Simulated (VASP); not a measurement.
Wanted: the native input for a VASP 6.6.1 run.

```
Task                   : single point
Functional             : PBE
Potentials or basis    : VASP PAW PBE potentials, release 64 (C)
Cutoff                 : 600 eV
k mesh                 : 6 × 6 × 6
Occupations            : gaussian, width 0.01 eV
Spin                   : no spin polarisation
Dipole correction      : no
Further INCAR settings : ALGO = Normal; EDIFF = 1e-06; NBANDS = 46
```

The structure of C lies in POSCAR:

```
C
1.0
    0.0000000000      3.5667400000      3.5667400000
    3.5667400000      0.0000000000      3.5667400000
    3.5667400000      3.5667400000      0.0000000000
C
16
Direct
    0.0000000000      0.0000000000      0.0000000000
    0.1250000000      0.1250000000      0.1250000000
    0.0000000000      0.0000000000      0.5000000000
    0.1250000000      0.1250000000      0.6250000000
    0.0000000000      0.5000000000      0.0000000000
    0.1250000000      0.6250000000      0.1250000000
    0.0000000000      0.5000000000      0.5000000000
    0.1250000000      0.6250000000      0.6250000000
    0.5000000000      0.0000000000      0.0000000000
    0.6250000000      0.1250000000      0.1250000000
    0.5000000000      0.0000000000      0.5000000000
    0.6250000000      0.1250000000      0.6250000000
    0.5000000000      0.5000000000      0.0000000000
    0.6250000000      0.6250000000      0.1250000000
    0.5000000000      0.5000000000      0.5000000000
    0.6250000000      0.6250000000      0.6250000000
```

The input as run:

INCAR

```
SYSTEM = C
  ALGO = Normal
  EDIFF = 1E-6
  ENCUT = 600
  GGA = PE
  GGA_COMPAT = .False.
  ISIF = 2
  ISMEAR = 0
  LASPH = .True.
  LCHARG = .False.
  LREAL = .False.
  LWAVE = .False.
  NBANDS = 46
  NELM = 120
  PREC = Accurate
  SIGMA = 0.01
```

KPOINTS

```
k-points
0
Gamma
  6 6 6
  0 0 0
```

Potentials or basis: VASP PAW PBE potentials, release 64 (C).

Command:

```bash
$ cat potpaw_PBE.64/C/POTCAR > POTCAR
$ mpirun -np 1 vasp_std > vasp.out
```

It gave:

The pressure is 1.8 GPa and the band gap on the k mesh is 4.15 eV.

Run time: 72 s on 1 thread of Intel Xeon 8481C, with other jobs on the host, peak memory 0.25 GiB.
